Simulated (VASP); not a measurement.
# SnAs (Fm-3m) in VASP: further runs

SnAs is run at these levels: LDA; tasks: single point.

All numbers are computed with VASP 6.6.1; they aren't measurements. Logs are shortened: lines on timing, memory, paths and dates and some standing lists are left out, and cuts for length are marked.

**1. The cell of the first run**

The structure is cubic, space group Fm-3m (No. 225). The conventional cell has a = 5.681 Å, b = 5.681 Å, c = 5.681 Å, α = 90.00°, β = 90.00°, γ = 90.00°. Sn (site symmetry m-3m) has 6 As at 2.84 Å within 3.7 Å. Within 3.7 Å of As (site symmetry m-3m) lie 6 Sn at 2.84 Å.

**2. Single point, LDA**

Contents of INCAR:

```
  ALGO = Normal
  EDIFF = 1E-6
  ENCUT = 500
  GGA_COMPAT = F
  ISIF = 2
  ISMEAR = -1
  LASPH = T
  LCHARG = T
  LELF = T
  LREAL = F
  LVHAR = T
  LWAVE = F
  NBANDS = 16
  NELM = 120
  PREC = Accurate
  SIGMA = 0.0816
```

Contents of KPOINTS:

```
k-points
0
Gamma
  8 8 8
```

Contents of POSCAR:

```
SnAs
1.0
    0.0000000000      2.8405000000      2.8405000000
    2.8405000000      0.0000000000      2.8405000000
    2.8405000000      2.8405000000      0.0000000000
Sn As
1 1
Direct
    0.0000000000      0.0000000000      0.0000000000
    0.5000000000      0.5000000000      0.5000000000
```

Potentials or basis: VASP PAW LDA potentials, release 64 (Sn_d, As).

Launch:

```bash
cat potpaw_LDA.64/Sn_d/POTCAR potpaw_LDA.64/As/POTCAR > POTCAR
mpirun -np 1 vasp_std > vasp.out
```

OUTCAR:

```text
EDIFF = 1E-6
   ENCUT = 500
   ISIF = 2
   ISMEAR = -1
   LASPH = T
   LREAL = F
   NELM = 120
   PREC = Accurate

 ion  position               nearest neighbor table
   1  0.000  0.000  0.000-   2 2.84   2 2.84   2 2.84   2 2.84   2 2.84   2 2.84
   2  0.500  0.500  0.500-   1 2.84   1 2.84   1 2.84   1 2.84   1 2.84   1 2.84

  LATTYP: Found a face centered cubic cell.
 ALAT       =     5.6810000000

  Lattice vectors:

 A1 = (   0.0000000000,   2.8405000000,   2.8405000000)
 A2 = (   2.8405000000,   0.0000000000,   2.8405000000)
 A3 = (   2.8405000000,   2.8405000000,   0.0000000000)

Analysis of symmetry for initial positions (statically):
=====================================================================
 Subroutine PRICEL returns:
 Original cell was already a primitive cell.

 Routine SETGRP: Setting up the symmetry group for a
 face centered cubic supercell.

 Subroutine GETGRP returns: Found 48 space group operations
 (whereof 48 operations were pure point group operations)
 out of a pool of 48 trial point group operations.

The static configuration has the point symmetry O_h .

Analysis of symmetry for dynamics (positions and initial velocities):
=====================================================================
 Subroutine PRICEL returns:
 Original cell was already a primitive cell.

 Routine SETGRP: Setting up the symmetry group for a
 face centered cubic supercell.

 Subroutine GETGRP returns: Found 48 space group operations
 (whereof 48 operations were pure point group operations)
 out of a pool of 48 trial point group operations.

The dynamic configuration has the point symmetry O_h .

 Subroutine INISYM returns: Found 48 space group operations
 (whereof 48 operations are pure point group operations),
 and found     1 'primitive' translations

----------------------------------------------------------------------------------------

                                     Primitive cell

  volume of cell :      45.8368

  direct lattice vectors                    reciprocal lattice vectors
     0.000000000  2.840500000  2.840500000    -0.176025348  0.176025348  0.176025348
     2.840500000  0.000000000  2.840500000     0.176025348 -0.176025348  0.176025348
     2.840500000  2.840500000  0.000000000     0.176025348  0.176025348 -0.176025348

  length of vectors
     4.017073624  4.017073624  4.017073624     0.304884846  0.304884846  0.304884846

  position of ions in fractional coordinates (direct lattice)
     0.000000000  0.000000000  0.000000000
     0.500000000  0.500000000  0.500000000

  ion indices of the primitive-cell ions
   primitive index   ion index
                 1           1
                 2           2

----------------------------------------------------------------------------------------

 KPOINTS: k-points

Automatic generation of k-mesh.
 Grid dimensions read from file:
 generate k-points for:    8    8    8

 Generating k-lattice:

  Cartesian coordinates                     Fractional coordinates (reciprocal lattice)
    -0.022003168  0.022003168  0.022003168     0.125000000  0.000000000  0.000000000
     0.022003168 -0.022003168  0.022003168     0.000000000  0.125000000  0.000000000
     0.022003168  0.022003168 -0.022003168     0.000000000  0.000000000  0.125000000

  Length of vectors
     0.038110606  0.038110606  0.038110606

  Shift w.r.t. Gamma in fractional coordinates (k-lattice)
     0.000000000  0.000000000  0.000000000

 Subroutine IBZKPT returns following result:
 ===========================================

 Found     29 irreducible k-points:

 Following reciprocal coordinates:
            Coordinates               Weight
  0.000000  0.000000  0.000000      1.000000
  0.125000  0.000000  0.000000      8.000000
  0.250000  0.000000  0.000000      8.000000
  0.375000  0.000000  0.000000      8.000000
  0.500000  0.000000  0.000000      4.000000
  0.125000  0.125000  0.000000      6.000000
[... 16 lines left out ...]
  0.500000  0.250000  0.125000     48.000000
 -0.375000  0.250000  0.125000     24.000000
 [... further k-points ...]
   k-points           NKPTS =     29   k-points in BZ     NKDIM =     29   number of bands    NBANDS=     16
   number of dos      NEDOS =    301   number of ions     NIONS =      2
   total plane-waves  NPLWV =  27000
   dimension x,y,z NGX =    30 NGY =   30 NGZ =   30
   dimension x,y,z NGXF=    60 NGYF=   60 NGZF=   60
   ions per type =               1   1
   NGX,Y,Z   is equivalent  to a cutoff of  12.42, 12.42, 12.42 a.u.
   NGXF,Y,Z  is equivalent  to a cutoff of  24.83, 24.83, 24.83 a.u.
 SYSTEM =  unknown system
   PREC   = accura    normal or accurate (medium, high low for compatibility)
   ISTART =      0    job   : 0-new  1-cont  2-samecut
   ICHARG =      2    charge: 1-file 2-atom 10-const
   ISPIN  =      1    spin polarized calculation?
   LNONCOLLINEAR =      F non collinear calculations
   LSORBIT =      F    spin-orbit coupling
   LASPH  =      T    aspherical Exc in radial PAW
   ENCUT  =  500.0 eV  36.75 Ry    6.06 a.u.   7.32  7.32  7.32*2*pi/ulx,y,z
   NELM   =    120;   NELMIN=  2; NELMDL= -5     # of ELM steps
   EDIFF  = 0.1E-05   stopping-criterion for ELM
   LREAL  =      F    real-space projection
   EDIFFG = 0.1E-04   stopping-criterion for IOM
   NSW    =      0    number of steps for IOM
   IBRION =     -1    ionic relax: 0-MD 1-quasi-New 2-CG
   NFREE  =      0    steps in history (QN), initial steepest desc. (CG)
   ISIF   =      2    stress and relaxation
   ISYM   =      2    0-nonsym 1-usesym 2-fastsym
   POTIM  = 0.5000    time-step for ionic-motion
   TEBEG  =    0.0;   TEEND  =   0.0 temperature during run
   PSTRESS=    0.0 pullay stress
   NELECT =      19.0000    total number of electrons
   NUPDOWN=      -1.0000    fix difference up-down
   EMIN   =  10.00;   EMAX   =-10.00  energy-range for DOS
   EFERMI =   0.00;   METHOD = LEGACY
   ISMEAR =    -1;   SIGMA  =   0.08  broadening in eV -4-tet -1-fermi 0-gaus
   EFERMI_NEDOS =   21; number of points for ismear=-14 and -15
   IALGO  =     38    algorithm
   IMIX   =      4    mixing-type and parameters
     AMIX     =   0.40;   BMIX     =  1.00
     AMIX_MAG =   1.60;   BMIX_MAG =  1.00
  volume/ion in A,a.u.               =      22.92       154.66
  Fermi-wavevector in a.u.,A,eV,Ry     =   1.220641  2.306677 20.272193  1.489964
  Thomas-Fermi vector in A             =   2.355851
   LORBIT       =      0    0 simple, 1 ext, 2 COOP (PROOUT), +10 PAW based schemes
   GGA     = CA    functional components
   LHFCALC =     F    Hartree Fock is set to
   AEXX    =    0.0000 exact exchange contribution
   IVDW    =     0    specifies the selected vdW correction
   LEPSILON=     F    determine dielectric tensor
   LRPA    =     F    only Hartree local field effects (RPA)
 non-spin polarized calculation
  energy-cutoff  :      500.00
  volume of cell :       45.84
 maximum number of plane-waves:      1211
 NGX is ok and might be reduce to    30

 number of electron      18.9999997 magnetization

 Free energy of the ion-electron system (eV)
  ---------------------------------------------------
  ext. energy  EPLUGINS =         0.00000000
  ---------------------------------------------------
  free energy    TOTEN  =       -10.03792049 eV

  energy without entropy =      -10.01565264  energy(sigma->0) =      -10.02678657

 E-fermi :   7.0853     XC(G=0): -10.6375

 val. band max:        7.0841635849   @ k =   0.5000   0.1250   0.0000
 cond. band min:       7.4051022013   @ k =   0.5000   0.2500   0.1250
 fundamental gap:      0.3209386164
 Fermi energy:         7.0852607463

 k-point     1 :       0.0000    0.0000    0.0000
  band No.  band energies     occupation
      1     -14.3025      2.00000
      2     -14.3025      2.00000
      3     -14.2884      2.00000
      4     -14.2884      2.00000
      5     -14.2884      2.00000
      6      -6.1829      2.00000
[... 8 lines left out ...]
     15      13.2636      0.00000
     16      13.2636      0.00000

 k-point     2 :       0.1250    0.0000    0.0000
  band No.  band energies     occupation
      1     -14.3043      2.00000
      2     -14.3043      2.00000
      3     -14.2878      2.00000
      4     -14.2853      2.00000
      5     -14.2853      2.00000
      6      -5.9917      2.00000
[... 8 lines left out ...]
     15      13.7071      0.00000
     16      13.7071      0.00000

 k-point     3 :       0.2500    0.0000    0.0000
  band No.  band energies     occupation
      1     -14.3099      2.00000
      2     -14.3099      2.00000
      3     -14.2866      2.00000
      4     -14.2767      2.00000
      5     -14.2767      2.00000
      6      -5.4349      2.00000
[... 8 lines left out ...]
     15      14.8297      0.00000
     16      14.8297      0.00000

 k-point     4 :       0.3750    0.0000    0.0000
  band No.  band energies     occupation
      1     -14.3160      2.00000
      2     -14.3160      2.00000
      3     -14.2855      2.00000
      4     -14.2676      2.00000
      5     -14.2676      2.00000
      6      -4.6055      2.00000
[... 8 lines left out ...]
     15      16.5406      0.00000
     16      16.5406      0.00000
[... 324 lines left out ...]
 k-point    22 :       0.3750    0.2500    0.1250
  band No.  band energies     occupation
      1     -14.3235      2.00000
      2     -14.3024      2.00000
      3     -14.2902      2.00000
      4     -14.2711      2.00000
      5     -14.2692      2.00000
      6      -4.9543      2.00000
[... 8 lines left out ...]
     15      16.2393      0.00000
     16      17.7587      0.00000

 k-point    23 :       0.5000    0.2500    0.1250
  band No.  band energies     occupation
      1     -14.3279      2.00000
      2     -14.3069      2.00000
      3     -14.2849      2.00000
      4     -14.2688      2.00000
      5     -14.2633      2.00000
      6      -4.1802      2.00000
[... 8 lines left out ...]
     15      17.1757      0.00000
     16      17.9039      0.00000

 k-point    24 :      -0.3750    0.2500    0.1250
  band No.  band energies     occupation
      1     -14.3292      2.00000
      2     -14.3094      2.00000
      3     -14.2798      2.00000
      4     -14.2713      2.00000
      5     -14.2602      2.00000
      6      -3.6752      2.00000
[... 8 lines left out ...]
     15      15.5993      0.00000
     16      19.1089      0.00000

 [... further k-points ...]

------------------------ aborting loop because EDIFF is reached ----------------------------------------

  FORCE on cell =-STRESS in cart. coord.  units (eV):
  Direction    XX          YY          ZZ          XY          YZ          ZX
  --------------------------------------------------------------------------------------
  -------------------------------------------------------------------------------------
  Total       -0.0507777     -0.0507777     -0.0507777      0.0000000      0.0000000     -0.0000000
  in kB       -1.7748808     -1.7748808     -1.7748808      0.0000000      0.0000000     -0.0000000
  external PRESSURE =      -1.7748808 kB  Pullay stress =       0.0000000 kB

 VOLUME and BASIS-vectors are now :
 -----------------------------------------------------------------------------
  energy-cutoff  :      500.00
  volume of cell :       45.84
      direct lattice vectors                 reciprocal lattice vectors
     0.000000000  2.840500000  2.840500000    -0.176025348  0.176025348  0.176025348
     2.840500000  0.000000000  2.840500000     0.176025348 -0.176025348  0.176025348
     2.840500000  2.840500000  0.000000000     0.176025348  0.176025348 -0.176025348

 POSITION                                       TOTAL-FORCE (eV/Angst)
 -----------------------------------------------------------------------------------
      0.00000      0.00000      0.00000        -0.000000      0.000000      0.000000
      2.84050      2.84050      2.84050         0.000000     -0.000000     -0.000000
 -----------------------------------------------------------------------------------
    total drift:                               -0.000000      0.000000      0.000000

  FREE ENERGIE OF THE ION-ELECTRON SYSTEM (eV)
  ---------------------------------------------------
  free  energy   TOTEN  =       -10.0379204937 eV

  energy  without entropy=      -10.0156526401  energy(sigma->0) =      -10.02678657
```

Wall time 17 s (1 thread of Intel Xeon 8481C, shared host); peak memory 0.16 GiB.

What came out:

```yaml
Free_energy: -10.0379 eV
Pressure: -0.2 GPa
Band_gap_on_the_k_mesh: zero (an odd number of electrons rules out a gap without spin polarisation)
```

Caveat: spin-orbit coupling is left out, which moves the levels of the heavy elements; an odd number of electrons without spin polarisation forces a metal; a magnetic or distorted state may lie lower.

**3. Single point, LDA**

Contents of INCAR:

```
SYSTEM = SnAs
PREC     = Accurate       ! precision mode
ENCUT    = 500            ! plane-wave cutoff, eV
EDIFF    = 1E-6           ! SCF threshold, eV
ISMEAR   = -1             ! smearing method
SIGMA    = 0.0816         ! smearing width, eV
LREAL    = .FALSE.        ! projectors in reciprocal space
LASPH    = .TRUE.         ! aspherical terms in the spheres
NELM     = 120            ! most SCF steps
ALGO     = Normal         ! electronic algorithm
ISIF     = 2              ! what is computed and relaxed
LWAVE    = .FALSE.        ! write WAVECAR
LCHARG   = .TRUE.         ! write CHGCAR
GGA      = CA             ! functional
LELF     = .TRUE.         ! ELF
LVHAR    = .TRUE.       
NBANDS   = 16             ! bands
GGA_COMPAT= .FALSE.
```

Contents of KPOINTS:

```
regular mesh
0
G
  8 8 8
  0 0 0
```

POSCAR is that of step 2.

Potentials or basis: VASP PAW LDA potentials, release 64 (Sn_d, As).

Launch:

```bash
cat potpaw_LDA.64/Sn_d/POTCAR potpaw_LDA.64/As/POTCAR > POTCAR
mpirun -np 1 vasp_std > vasp.out
```

It took 22 s on 1 thread of Intel Xeon 8481C, shared host; peak memory 0.16 GiB.

It converged, with:

- Free energy: -10.0379 eV
- Pressure: -0.2 GPa
- Band gap on the k mesh: zero (an odd number of electrons rules out a gap without spin polarisation)

Levels at points of the mesh, in eV from the Fermi level:
```csv
k point,band 7,band 8,band 9,band 10,band 11,band 12,band 13,band 14
"(0.00, 0.00, 0.00)",-2.53,-1.02,-1.02,-1.02,5.60,5.60,5.60,6.18
"(0.50, 0.00, 0.00)",-8.55,-0.51,-0.51,0.95,1.43,1.43,2.54,10.02
"(0.50, 0.50, 0.00)",-5.86,-5.51,-3.28,-3.28,2.81,7.71,7.71,9.26
```

Caveat: spin-orbit coupling is left out, which moves the levels of the heavy elements; an odd number of electrons without spin polarisation forces a metal; a magnetic or distorted state may lie lower.

The gap in the log of VASP goes by the Fermi energy; the results here count the filled bands.